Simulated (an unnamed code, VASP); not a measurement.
One calculation of Te2Pt, two programs

The input INCAR:

```
SYSTEM = Te2Pt
  PREC = Accurate
  ENCUT = 400
  EDIFF = 1E-6
  ISMEAR = 0
  SIGMA = 0.05
  LREAL = .FALSE.
  LASPH = .TRUE.
  NELM = 120
  ALGO = Normal
  ISIF = 2
  LWAVE = .FALSE.
  LCHARG = .FALSE.
  LDIPOL = .TRUE.
  IDIPOL = 3
  DIPOL = 0.5 0.5 0.395
  GGA = PE
  IVDW = 12
  NBANDS = 31
  GGA_COMPAT = .FALSE.
  NELMDL = -8
```

The input KPOINTS:

```
regular mesh
0
G
  9 9 1
  0 0 0
```

Contents of POSCAR:

```
Te2Pt
1.0
    3.9734935633      0.0000000000      0.0000000000
   -1.9867467817      3.4411463676      0.0000000000
    0.0000000000      0.0000000000     23.1334675916
Te Pt
4 2
Direct
    0.6666666667      0.3333333333      0.1945233667
    0.3333333333      0.6666666667      0.3162834870
    0.8333333333      1.0000000000      0.4731990028
    0.5000000000      1.3333333333      0.5949591231
    0.0000000000      0.0000000000      0.2554034269
    0.1666666667      0.6666666667      0.5340790629
```

Input for the unnamed code:

```yaml
crystal:
  lattice:
    - [3.9734935633, 0.0, 0.0]
    - [-1.9867467817, 3.4411463676, 0.0]
    - [0.0, 0.0, 23.1334675916]
  atoms:
    - { symbol: Te, position: [0.6666666667, 0.3333333333, 0.1945233667] }
    - { symbol: Pt, position: [0.0, 0.0, 0.2554034269] }
    - { symbol: Te, position: [0.3333333333, 0.6666666667, 0.316283487] }
    - { symbol: Te, position: [0.8333333333, 1.0, 0.4731990028] }
    - { symbol: Pt, position: [0.1666666667, 0.6666666667, 0.5340790629] }
    - { symbol: Te, position: [0.5, 1.3333333333, 0.5949591231] }
basis:
  ecutwfc: 420
kpoints:
  mp_grid: { grid: [9, 9, 1] }
hamiltonian:
  xc: pbe
  pseudopotentials: { kind: paw, paw: { folder: soft_1 } }
  dispersion: d3bj
scf:
  occupations: { method: gaussian, width: 0.05 }
output:
  forces: true
  eigenvalues: true
efield:
  axis: 3
  dipole_correction: true
  ramp_width: 0.04
```

Alike in both runs: task single point; functional PBE; dispersion D3(BJ); k mesh 9 × 9 × 1; occupations gaussian, width 0.05 eV; no spin polarisation.

|  | VASP | unnamed code |
| --- | --- | --- |
| version | VASP 6.6.1 | unnamed code |
| potentials or method | VASP PAW PBE potentials, release 64 (Te, Pt), cutoff 400 eV | scalar-relativistic, plane waves, PAW |
| valence electrons in the cell | 44 | 100 |

```csv
,VASP,unnamed code,unnamed code less VASP
gap on the k mesh at the Fermi level (eV),0.33,0.33,+0.001
least direct gap on the mesh (eV),0.78,0.80,+0.017
rms of the force components (eV/Å),0.034,0.038,+0.0039
```

VASP's potentials hold 44 valence electrons a cell and the unnamed code's 100, so a difference there can come from the potentials and not from the codes.

Neither program's run includes spin-orbit coupling.

Run times:

- unnamed code: 106 s of wall time on 1 thread of an Arm Neoverse V1, started by `dft run input.yaml --threads 1 --pin off --max-ram 3072MiB --backend cpu --events-out ev --progress --plain --runs-dir out`.

Each time is that of a single run on a host shared with other jobs, which can slow it. A time includes anything else that the run computed. The unnamed code was a development build.
